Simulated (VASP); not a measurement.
# Ti (P6_3/mmc) in VASP: notebook

Ti is run at these levels: PBEsol, PBE, LDA; tasks: elastic constants.

Program: VASP 6.6.1. These are calculated values, not measurements. Logs are shortened: lines on timing, memory, paths and dates and some standing lists are left out, and cuts for length are marked.

## (1) The cell of the first run

It takes space group P6_3/mmc (No. 194, hexagonal). The conventional cell has a = 2.950 Å, b = 2.950 Å, c = 4.680 Å, α = 90.00°, β = 90.00°, γ = 120.00°. Within 3.8 Å of Ti (site symmetry -6m2) lie 12 Ti at 2.89 to 2.95 Å.

## (2) Elastic constants, PBEsol

INCAR reads:

```
PREC = Accurate
ENCUT = 600
EDIFF = 1E-8
ISMEAR = -1
SIGMA = 0.05
LREAL = F
LASPH = T
NELM = 80
ALGO = Fast
ISIF = 3
LWAVE = F
LCHARG = F
GGA = PS
IBRION = 6
NFREE = 2
POTIM = 0.015
NSW = 1
```

KPOINTS reads:

```
Automatic mesh
0
Gamma
  7 7 5
```

POSCAR reads:

```
Ti
1.0
    2.9500000000      0.0000000000      0.0000000000
   -1.4750000000      2.5547749412      0.0000000000
    0.0000000000      0.0000000000      4.6800000000
Ti
2
Direct
    0.6666666667      0.3333333333      0.7500000000
    0.3333333333      0.6666666667      0.2500000000
```

Potentials or basis: VASP PAW PBE potentials, release 64 (Ti_sv).

Launch:

```
$ cat potpaw_PBE.64/Ti_sv/POTCAR > POTCAR
$ mpirun -np 1 vasp_std > vasp.out
```

OUTCAR:

```text
PREC = Accurate
   ENCUT = 600
   EDIFF = 1E-8
   ISMEAR = -1
   LREAL = F
   LASPH = T
   NELM = 80
   ISIF = 3
   GGA = PS
   IBRION = 6
   NFREE = 2
   POTIM = 0.015
   NSW = 1

 ion  position               nearest neighbor table
   1  0.667  0.333  0.750-   2 2.89   2 2.89   2 2.89   2 2.89   2 2.89   2 2.89
   2  0.333  0.667  0.250-   1 2.89   1 2.89   1 2.89   1 2.89   1 2.89   1 2.89

  LATTYP: Found a hexagonal cell.
 ALAT       =     2.9500000000
 C/A-ratio  =     1.5864406780

  Lattice vectors:

 A1 = (   2.9500000000,   0.0000000000,   0.0000000000)
 A2 = (  -1.4750000000,   2.5547749412,   0.0000000000)
 A3 = (   0.0000000000,   0.0000000000,   4.6800000000)

Analysis of symmetry for initial positions (statically):
=====================================================================
 Subroutine PRICEL returns:
 Original cell was already a primitive cell.

 Routine SETGRP: Setting up the symmetry group for a
 hexagonal supercell.

 Subroutine GETGRP returns: Found 24 space group operations
 (whereof 12 operations were pure point group operations)
 out of a pool of 24 trial point group operations.

The static configuration has the point symmetry D_3d.
 The point group associated with its full space group is D_6h.

Analysis of symmetry for dynamics (positions and initial velocities):
=====================================================================
 Subroutine PRICEL returns:
 Original cell was already a primitive cell.

 Routine SETGRP: Setting up the symmetry group for a
 hexagonal supercell.

 Subroutine GETGRP returns: Found 24 space group operations
 (whereof 12 operations were pure point group operations)
 out of a pool of 24 trial point group operations.

The dynamic configuration has the point symmetry D_3d.
 The point group associated with its full space group is D_6h.

 Subroutine INISYM returns: Found 24 space group operations
 (whereof 12 operations are pure point group operations),
 and found     1 'primitive' translations

----------------------------------------------------------------------------------------

                                     Primitive cell

  volume of cell :      35.2712

  direct lattice vectors                    reciprocal lattice vectors
     2.950000000  0.000000000  0.000000000     0.338983051  0.195711956  0.000000000
    -1.475000000  2.554774941  0.000000000     0.000000000  0.391423911  0.000000000
     0.000000000  0.000000000  4.680000000     0.000000000  0.000000000  0.213675214

  length of vectors
     2.950000000  2.950000000  4.680000000     0.391423911  0.391423911  0.213675214

  position of ions in fractional coordinates (direct lattice)
     0.666666667  0.333333333  0.750000000
     0.333333333  0.666666667  0.250000000

  ion indices of the primitive-cell ions
   primitive index   ion index
                 1           1
                 2           2

----------------------------------------------------------------------------------------

 KPOINTS: Automatic mesh

Automatic generation of k-mesh.
 Grid dimensions read from file:
[... 100 lines left out ...]
 maximum number of plane-waves:      1190
 NGX is ok and might be reduce to    24
   NGX = 11   NGY = 11   NGZ = 19

--------------------------------------- Ionic step        1  -------------------------------------------

 number of electron      23.9999997 magnetization

 Free energy of the ion-electron system (eV)
  ---------------------------------------------------
  ext. energy  EPLUGINS =         0.00000000
  ---------------------------------------------------
  free energy    TOTEN  =       -16.64528767 eV

  energy without entropy =      -16.62281463  energy(sigma->0) =      -16.63405115

------------------------ aborting loop because EDIFF is reached ----------------------------------------

  FORCE on cell =-STRESS in cart. coord.  units (eV):
  Direction    XX          YY          ZZ          XY          YZ          ZX
  --------------------------------------------------------------------------------------
  -------------------------------------------------------------------------------------
  Total       -1.2800548     -1.2800548     -1.1899725     -0.0000000     -0.0000000      0.0000000
  in kB      -58.1458393    -58.1458393    -54.0538958     -0.0000000     -0.0000000      0.0000000
  external PRESSURE =     -56.7818581 kB  Pullay stress =       0.0000000 kB
[... 89 lines left out ...]
  FREE ENERGIE OF THE ION-ELECTRON SYSTEM (eV)
  ---------------------------------------------------
  free  energy   TOTEN  =       -16.6601183749 eV

  energy  without entropy=      -16.6379866554  energy(sigma->0) =      -16.64905252

[... ionic steps 4 to 14 ...]

--------------------------------------- Ionic step       15  -------------------------------------------

 number of electron      23.9999997 magnetization

------------------------ aborting loop because EDIFF is reached ----------------------------------------
[... 67 lines left out ...]
--------------------------------------- Ionic step       17  -------------------------------------------

 number of electron      23.9999998 magnetization

 Free energy of the ion-electron system (eV)
  ---------------------------------------------------
  ext. energy  EPLUGINS =         0.00000000
  ---------------------------------------------------
  free energy    TOTEN  =       -16.64511473 eV

  energy without entropy =      -16.62271371  energy(sigma->0) =      -16.63391422

 E-fermi :   8.0807     XC(G=0): -11.5634

 val. band max:        8.0133831983   @ k =   0.2857   0.2857   0.4000
 cond. band min:       8.1044695788   @ k =   0.1429   0.0000   0.4000
 fundamental gap:      0.0910863806
 Fermi energy:         8.0807195212

 k-point     1 :       0.0000    0.0000    0.0000
  band No.  band energies     occupation
      1     -48.6173      2.00000
      2     -48.4867      2.00000
      3     -25.2892      2.00000
      4     -24.6702      2.00000
      5     -24.6702      2.00000
      6     -24.6076      2.00000
[... 433 lines left out ...]
      3     -25.1185      2.00000
      4     -25.1044      2.00000
      5     -24.9292      2.00000
      6     -24.8716      2.00000
[... 8 lines left out ...]
     15       9.4429      0.00000
     16       9.9421      0.00000

 [... further k-points ...]
[... 5 lines left out ...]
  --------------------------------------------------------------------------------------
  -------------------------------------------------------------------------------------
  Total       -1.2767948     -1.2767948     -1.1866841     -0.0000000     -0.0000000      0.0000000
  in kB      -57.9977527    -57.9977527    -53.9045196     -0.0000000     -0.0000000      0.0000000
  external PRESSURE =     -56.6333417 kB  Pullay stress =       0.0000000 kB
[... 17 lines left out ...]
  FREE ENERGIE OF THE ION-ELECTRON SYSTEM (eV)
  ---------------------------------------------------
  free  energy   TOTEN  =       -16.6451147309 eV

  energy  without entropy=      -16.6227137077  energy(sigma->0) =      -16.63391422

 INTERNAL STRAIN TENSORS FROM STRAINED CELLS
 ============================================

 INTERNAL STRAIN TENSOR FOR ION    1 for displacements in x,y,z  (eV/Angst):
          X           Y           Z          XY          YZ          ZX
  --------------------------------------------------------------------------------
  x     0.00000    -0.00000    -0.00000     2.78603     0.00000    -0.00000
  y     2.78237    -2.77971    -0.00000     0.00075     0.00036     0.00124
  z    -0.00000     0.00000     0.00000    -0.00000    -0.00253     0.00000

 INTERNAL STRAIN TENSORS FROM DISPLACED ATOMS
 ============================================

 INTERNAL STRAIN TENSOR FOR ION    1 for displacements in x,y,z  (eV/Angst):
          X           Y           Z          XY          YZ          ZX
  --------------------------------------------------------------------------------
  x     0.00000     0.00000     0.00000     2.81932     0.00000     0.00000
  y     2.81932    -2.81932    -0.00000     0.00000     0.00000     0.00000
  z     0.00000    -0.00000     0.00000     0.00000    -0.00000     0.00000

 INTERNAL STRAIN TENSOR FOR ION    2 for displacements in x,y,z  (eV/Angst):
          X           Y           Z          XY          YZ          ZX
  --------------------------------------------------------------------------------
  x     0.00000     0.00000     0.00000    -2.81932     0.00000     0.00000
  y    -2.81932     2.81932     0.00000     0.00000     0.00000     0.00000
  z    -0.00000     0.00000     0.00000     0.00000     0.00000     0.00000

 Eigenvectors and eigenvalues of the dynamical matrix
 ----------------------------------------------------

   1 f  =    3.997717 THz    25.118397 2PiTHz  133.349485 cm-1    16.533222 meV
             X         Y         Z           dx          dy          dz
      1.475000  0.851592  3.510000    -0.000000    0.000000    0.707107
     -0.000000  1.703183  1.170000     0.000000    0.000000   -0.707107
[... 21 lines left out ...]
   6 f  =    0.000000 THz     0.000000 2PiTHz    0.000000 cm-1     0.000000 meV
             X         Y         Z           dx          dy          dz
      1.475000  0.851592  3.510000    -0.000000    0.000000    0.707107
     -0.000000  1.703183  1.170000     0.000000    0.000000    0.707107

--------------------------------------------------------------------------------------------------------

 ELASTIC MODULI CONTR FROM IONIC RELAXATION (kBar)
 Direction    XX          YY          ZZ          XY          YZ          ZX
 --------------------------------------------------------------------------------
 XX        -257.9317    257.9317      0.0000     -0.0000      0.0000      0.0000
 YY         257.9317   -257.9317     -0.0000      0.0000     -0.0000      0.0000
 ZZ           0.0000     -0.0000     -0.0000      0.0000     -0.0000      0.0000
 XY          -0.0000      0.0000      0.0000   -257.9317      0.0000      0.0000
 YZ           0.0000     -0.0000     -0.0000      0.0000     -0.0000      0.0000
 ZX           0.0000      0.0000      0.0000      0.0000      0.0000      0.0000
 --------------------------------------------------------------------------------

 TOTAL ELASTIC MODULI (kBar)
 Direction    XX          YY          ZZ          XY          YZ          ZX
 --------------------------------------------------------------------------------
 XX        1490.2000    824.2331    712.3402     -0.0000     -0.0000      0.0000
 YY         824.2331   1490.2000    712.3402      0.0000     -0.0000      0.0000
 ZZ         712.3402    712.3402   1773.5572      0.0000     -0.0000     -0.0000
 XY          -0.0000      0.0000      0.0000    332.9835      0.0000     -0.0000
 YZ           0.0000     -0.0000     -0.0000     -0.0000    371.7465      0.0000
 ZX           0.0000      0.0000     -0.0000     -0.0000      0.0000    371.7466
 --------------------------------------------------------------------------------
```

Wall time 17 min (1 thread of Intel Xeon 6975P-C (Granite Rapids), shared host); peak memory 0.23 GiB.

What came out:

- Voigt bulk modulus: 97 GPa
- Highest phonon frequency at Γ: 133 cm⁻¹

Phonon frequencies in cm⁻¹ (negative: imaginary):
```csv
q point,frequencies
"(0.000, 0.000, 0.000)",0 0 0 126 126 133
```

Elastic tensor in Voigt notation (GPa, in the Cartesian axes of the cell as first typed):
```
143  77  66   0   0   0
 77 143  66   0   0   0
 66  66 172   0   0   0
  0   0   0  37   0   0
  0   0   0   0  37   0
  0   0   0   0   0  33
```

Clamped-ion elastic tensor (GPa):
```
169  51  66   0   0   0
 51 169  66   0   0   0
 66  66 172   0   0   0
  0   0   0  37   0   0
  0   0   0   0  37   0
  0   0   0   0   0  59
```

On the elastic constants: the cell is under a tension of 5.7 GPa (a pressure of −5.7 GPa), the mean of the first three numbers on OUTCAR's first "in kB" line. With IBRION = 6, VASP's tables follow a convention in which the nine constants of the upper-left block (C11, C12, …, C33) lack the cell's pressure, while stability, moduli and sound speeds follow from the slopes of stress against strain, which include it. So 5.7 GPa was taken from those nine, and the others, such as C44, are unchanged. That makes C11 143 GPa in place of 149, and the Voigt bulk modulus 97 GPa in place of 103. The table in the OUTCAR excerpt is as VASP printed it.

Caveat: the cell is under stress, which shifts elastic constants; the PAW data sets were made with another functional, which shifts forces and pressure a little.

(Continued in part 2 of 3.)
